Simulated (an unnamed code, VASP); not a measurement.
# Two plane-wave programs on In2TeO2

INCAR

```
ALGO = Normal ; EDIFF = 1E-7
EDIFFG = -0.04 ; ENCUT = 600
GGA = PE ; IBRION = 2
ISIF = 3 ; ISMEAR = 0
LASPH = True ; LCHARG = False
LREAL = False ; LWAVE = False
NELM = 100 ; NSW = 90
PREC = Accurate ; SIGMA = 0.1
```

The input KPOINTS:

```
k-points
0
Gamma
  6 6 2
```

The input POSCAR:

```
In2TeO2
1.0
    3.2532618816      0.0000000000      0.0000000000
    0.0000000000      3.2532618816      0.0000000000
    0.0000000000      0.0000000000      9.7431617695
In Te O
2 1 2
Direct
    0.0000000000      0.0000000000      0.8466214657
    0.0000000000      0.0000000000      0.1533785343
    0.5000000000      0.5000000000      0.5000000000
    0.5000000000      0.5000000000      0.0000000000
    0.0000000000      0.0000000000      0.5000000000
```

Input for the unnamed code:

```yaml
crystal:
  lattice:
    - [3.2532618816, 0.0, 0.0]
    - [0.0, 3.2532618816, 0.0]
    - [0.0, 0.0, 9.7431617695]
  atoms:
    - { symbol: In, position: [0.0, 0.0, 0.8466214657] }
    - { symbol: In, position: [0.0, 0.0, 0.1533785343] }
    - { symbol: Te, position: [0.5, 0.5, 0.5] }
    - { symbol: O, position: [0.5, 0.5, 0.0] }
    - { symbol: O, position: [0.0, 0.0, 0.5] }
basis:
  ecutwfc: 420
kpoints:
  mp_grid: { grid: [6, 6, 2] }
hamiltonian:
  xc: pbe
scf:
  occupations: { method: gaussian, width: 0.1 }
  lower_state_search: "off"
output:
  forces: true
  stress: true
  eigenvalues: true
relax:
  adjacent_minimum: "off"
  f_tol: 0.04
  max_steps: 70
  cell: { stress_tol: 0.4 }
```

Alike in both runs: task relaxation of cell and atoms; functional PBE; k mesh 6 × 6 × 2; occupations gaussian, width 0.1 eV; no spin polarisation.

|  | VASP | unnamed code |
| --- | --- | --- |
| version | VASP 6.6.1 | unnamed code |
| potentials or method | VASP PAW PBE potentials, release 64 (In_d, Te, O) | scalar-relativistic, plane waves, PAW |
| plane-wave cutoff (eV) | 600 | 420 |
| valence electrons in the cell | 44 | 54 |

```tsv
	VASP	unnamed code	unnamed code less VASP
gap on the k mesh at the Fermi level, each at its own relaxed structure (eV)	none	none	-
relaxed volume (Å³/atom)	20.62	20.67	+0.049
relaxed length of the cell vector where the two differ most in proportion (Å)	9.743	9.716	-0.0277
```

A gap of «none» marks a metal or a gap that the smearing closes. VASP's potentials hold 44 valence electrons a cell and the unnamed code's 54, so a difference there can come from the potentials and not from the codes.

Neither program's run includes spin-orbit coupling. Noted on VASP's run: the relaxation stopped at its first step, so nothing moved.

Cost of the runs:

|  | unnamed code | VASP |
| --- | --- | --- |
| wall time | 42 s | not given |
| run on | 1 thread | 1 core |
| processor | Intel Xeon at 2.5 GHz (Skylake/Cascade Lake) | virtual AMD Turin |
| launch command | `dft run input.yaml --threads 1 --pin off --max-ram 2560MiB --backend cpu --events-out ev --progress --plain --runs-dir out` | `mpirun -np 1 vasp_std > vasp.out` |

Each time is that of a single run on a shared host, so it is rough. The unnamed code's time covers its whole relaxation, of 4 steps. The unnamed code was a development build. These times show the scale of the cost.
